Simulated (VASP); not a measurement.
Input of a VASP 6.6.1 run:

File INCAR:

```
  PREC = Accurate
  ENCUT = 600
  EDIFF = 1E-6
  ISMEAR = 0
  SIGMA = 0.2
  LREAL = F
  LASPH = T
  NELM = 120
  ALGO = Normal
  ISIF = 2
  LWAVE = F
  LCHARG = F
  GGA = PE
  NBANDS = 12
  GGA_COMPAT = F
```

Contents of KPOINTS:

```
Automatic mesh
0
Gamma
  6 6 6
```

Contents of POSCAR:

```
MgRe
1.0
    3.1842673445      0.0000000000      0.0000000000
    0.0000000000      3.1842673445      0.0000000000
    0.0000000000      0.0000000000      3.1842673445
Mg Re
1 1
Direct
    0.5000000000      0.5000000000      0.5000000000
    0.0000000000      0.0000000000      0.0000000000
```

Potentials or basis: VASP PAW PBE potentials, release 64 (Mg, Re).

Run with:

```bash
$ cat potpaw_PBE.64/Mg/POTCAR potpaw_PBE.64/Re/POTCAR > POTCAR
$ mpirun -np 1 vasp_std > vasp.out
```

Problem. What does it give for the band gap on the k mesh?

Solution. Zero (an odd number of electrons rules out a gap without spin polarisation).

Problem. What does it give for the pressure?

Solution. -0.8 GPa.

Caveat: spin-orbit coupling is left out, which moves the levels of the heavy elements.

Run time: the PBE single point behind this (2 atoms in its input) took 10 s (wall time) on one MPI rank of Intel Xeon (Emerald Rapids). The host was shared with other jobs, which can slow a run.
